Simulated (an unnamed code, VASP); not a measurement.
# One calculation of C, two programs

The input INCAR:

```
  PREC = Accurate
  ENCUT = 520
  EDIFF = 1E-6
  ISMEAR = -1
  SIGMA = 0.08
  LREAL = F
  LASPH = T
  NELM = 100
  ALGO = Normal
  ISIF = 2
  LWAVE = F
  LCHARG = F
  GGA = PE
  NBANDS = 11
```

Contents of KPOINTS:

```
regular mesh
0
Gamma
  20 20 20
```

The input POSCAR:

```
C
1.0
   -0.0535020000      1.7566490000      1.7566490000
    1.7566490000     -0.0535020000      1.7566490000
    1.7566490000      1.7566490000     -0.0535020000
C
2
Direct
    0.5000000000      0.5000000000      0.5000000000
    0.7500000000      0.7500000000      0.7500000000
```

Input for the unnamed code:

```yaml
crystal:
  lattice:
    - [-0.053502, 1.756649, 1.756649]
    - [1.756649, -0.053502, 1.756649]
    - [1.756649, 1.756649, -0.053502]
  atoms:
    - { symbol: C, position: [0.5, 0.5, 0.5] }
    - { symbol: C, position: [0.75, 0.75, 0.75] }
kpoints:
  mp_grid: { grid: [20, 20, 20] }
  band_path:
    path:
      - [0.0, 0.0, 0.0]
      - [0.5, 0.5, 0.5]
      - [0.2579113083, 0.5, 0.7420886917]
      - [-0.2579113083, 0.2579113083, 0.5]
      - [0.0, 0.0, 0.5]
      - [0.0, 0.0, 0.0]
      - [-0.3789556542, 0.0, 0.3789556542]
      - [0.0, 0.3789556542, 0.6210443458]
      - [0.0, 0.5, 0.5]
    npoints: 5
scf:
  occupations: { method: fermi_dirac, width: 0.08 }
hamiltonian:
  xc: pbe
  pseudopotentials: { kind: all_electron, lapw: { basis_error: 0.0005 } }
output:
  forces: true
  stress: true
  eigenvalues: true
```

Change from the starting cell: equal xy, yz and zx shear strains of -3 %.

Alike in both runs: task single point; functional PBE; k mesh 20 × 20 × 20; occupations fermi-dirac, width 0.08 eV; no spin polarisation.

|  | VASP | unnamed code |
| --- | --- | --- |
| version | VASP 6.6.1 | unnamed code |
| potentials or method | VASP PAW PBE potentials, release 64 (C), cutoff 520 eV | all-electron LAPW, scalar-relativistic |

|  | VASP | unnamed code | unnamed code less VASP |
| --- | --- | --- | --- |
| gap on the k mesh at the Fermi level (eV) | 4.02 | 4.03 | +0.008 |
| pressure (GPa) | 3.9 | 3.2 | -0.71 |
| traceless stress, the component that is largest in VASP (GPa) | 17.78 | 17.68 | -0.096 |
| rms of the force components (eV/Å) | 0.171 | 0.163 | -0.0087 |

Atom by atom the forces differ by 0.009 eV/Å (rms over components). The unnamed code ran all-electron here, and VASP with PAW potentials.

Cost of the runs:

- unnamed code: 26 s of wall time on 1 thread of an Intel Xeon 6975P-C (Granite Rapids), started by `dft run input.yaml --threads 1 --pin off --max-ram 3072MiB --backend cpu --events-out ev --progress --plain --runs-dir out`.

Each time is that of a single run on a host shared with other jobs, which can slow it. A run may also have computed things that aren't shown. The unnamed code was a development build. These times show the scale of the cost.
